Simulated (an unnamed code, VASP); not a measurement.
# W: VASP beside the unnamed code

```xyz
1
Lattice="-1.5677 1.5677 1.5677 1.5677 -1.5677 1.5677 1.5677 1.5677 -1.5677" Properties=species:S:1:pos:R:3 pbc="T T T"
W     0.0000    0.0000    0.0000
```

Alike in both runs: task single point; functional LDA; k mesh 14 × 14 × 14; occupations gaussian, width 0.3 eV; no spin polarisation.

```csv
,VASP,unnamed code
version,VASP 6.6.1,unnamed code
potentials or method,"VASP PAW LDA potentials, release 64 (W_sv), cutoff 520 eV","plane waves (420 eV) with PAW, scalar-relativistic"
valence electrons in the cell,14,14
```

|  | VASP | unnamed code | unnamed code less VASP |
| --- | --- | --- | --- |
| pressure (GPa) | 2.0 | 0.0 | -1.95 |

LDA's correlation is that of Perdew and Zunger in VASP and of Perdew and Wang (1992) in the unnamed code.

Spin-orbit coupling is off throughout.

How long it took:

|  | VASP | unnamed code |
| --- | --- | --- |
| wall time | not given | 0.73 s |
| run on | 1 core | 2 threads |
| processor | AMD EPYC 9R45 (Zen 5) | Arm Neoverse V2 |
| launch command | `mpirun -np 1 vasp_std > vasp.out` | `dft run input.yaml --threads 2 --pin off --max-ram 5120MiB --backend cpu --events-out ev --progress --plain --runs-dir out` |

Each time is that of a single run on a host shared with other jobs, which can slow it. A run may also have computed things that aren't shown. The unnamed code was a development build. These times show the scale of the cost.
